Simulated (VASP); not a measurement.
Wanted: the native input for a VASP 6.6.1 run.

- Task: single point
- Functional: PBE
- Potentials or basis: VASP PAW PBE potentials, release 64 (Ac, S, H)
- Cutoff: 400 eV
- k mesh: 1 × 1 × 1
- Occupations: gaussian, width 0.01 eV
- Spin: no spin polarisation
- Dipole correction: no
- Further INCAR settings: ALGO = Normal; EDIFF = 1e-06; NBANDS = 25; NELMDL = -8

The structure of AcS3H3 lies in POSCAR:

```
AcH3S3
1.0
   13.7400000000      0.0000000000      0.0000000000
    0.0000000000     14.1900000000      0.0000000000
    0.0000000000      0.0000000000     10.4700000000
Ac S H
1 3 3
Direct
    0.4783748200      0.4898654000      0.4297994300
    0.6673922900      0.5183417900      0.5190668600
    0.3583973800      0.6341303700      0.5190668600
    0.4093347900      0.3171247400      0.5190668600
    0.6726535700      0.4297970400      0.5701461300
    0.4349592400      0.6828146600      0.5701461300
    0.3275109200      0.3569845000      0.5701461300
```

These files were run (other wordings do the same):

INCAR

```
SYSTEM = AcH3S3
PREC     = Accurate       ! precision mode
ENCUT    = 400            ! plane-wave cutoff, eV
EDIFF    = 1E-6           ! SCF threshold, eV
ISMEAR   = 0              ! smearing method
SIGMA    = 0.01           ! smearing width, eV
LREAL    = .False.        ! projectors in reciprocal space
LASPH    = .True.         ! aspherical terms in the spheres
NELM     = 200            ! most SCF steps
ALGO     = Normal         ! electronic algorithm
ISIF     = 2              ! what is computed and relaxed
LWAVE    = .False.        ! write WAVECAR
LCHARG   = .False.        ! write CHGCAR
GGA      = PE             ! functional
NBANDS   = 25             ! bands
GGA_COMPAT= .False.      
LMAXMIX  = 6              ! l up to which the mixer works
NELMDL   = -8
```

KPOINTS

```
regular mesh
0
Gamma
  1 1 1
  0 0 0
```

Potentials or basis: VASP PAW PBE potentials, release 64 (Ac, S, H).

Run with:

```sh
$ cat potpaw_PBE.64/Ac/POTCAR potpaw_PBE.64/S/POTCAR potpaw_PBE.64/H/POTCAR > POTCAR
$ mpirun -np 1 vasp_gam > vasp.out
```

Results of the run:

```json
{"Largest force": "0.314 eV/Å", "Gap between the frontier levels": "3.21 eV"}
```

Caveat: spin-orbit coupling is left out, which moves the levels of the heavy elements.

Wall time 6.1 min on 1 thread of Intel Xeon 8259CL, on a shared host, peak memory 1 GiB.
